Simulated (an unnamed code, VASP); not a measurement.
# Two plane-wave programs on NbP

```xyz
4
Lattice="2.5842 2.5842 0.0000 -2.5842 2.5842 0.0000 0.0000 0.0000 5.1683" Properties=species:S:1:pos:R:3 pbc="T T T"
Nb    0.0000    0.0000    0.0000
Nb    0.0000    2.5842    2.5842
P     0.0000    0.0000    2.5842
P     0.0000    2.5842    0.0000
```

Alike in both runs: task single point; functional r2SCAN; k mesh 7 × 7 × 5; collinear spin; Hubbard terms Nb d U = 1.81 eV.

```csv
,VASP,unnamed code
version,VASP 6.6.1,unnamed code
potentials or method,"VASP PAW PBE potentials, release 64 (Nb_sv, P)",PAW plane waves
plane-wave cutoff (eV),550,500
occupations,"fermi-dirac, width 0.1 eV",fermi-dirac
valence electrons in the cell,36,36
```

|  | VASP | unnamed code | unnamed code less VASP |
| --- | --- | --- | --- |
| pressure (GPa) | -7.4 | -8.4 | -1.01 |
| traceless stress, the component that is largest in VASP (GPa) | 0.65 | 0.59 | -0.060 |
| net moment per atom (μB) | 0.00 | 0.00 | 0.000 |

VASP's potentials were made for PBE, not for r2SCAN. The programs project onto different local orbitals, so the same U acts differently, and such runs can settle in different states. The unnamed code's warnings: filled band counts differ across k points, seeded moment not kept, spin hold released, stability check not made.
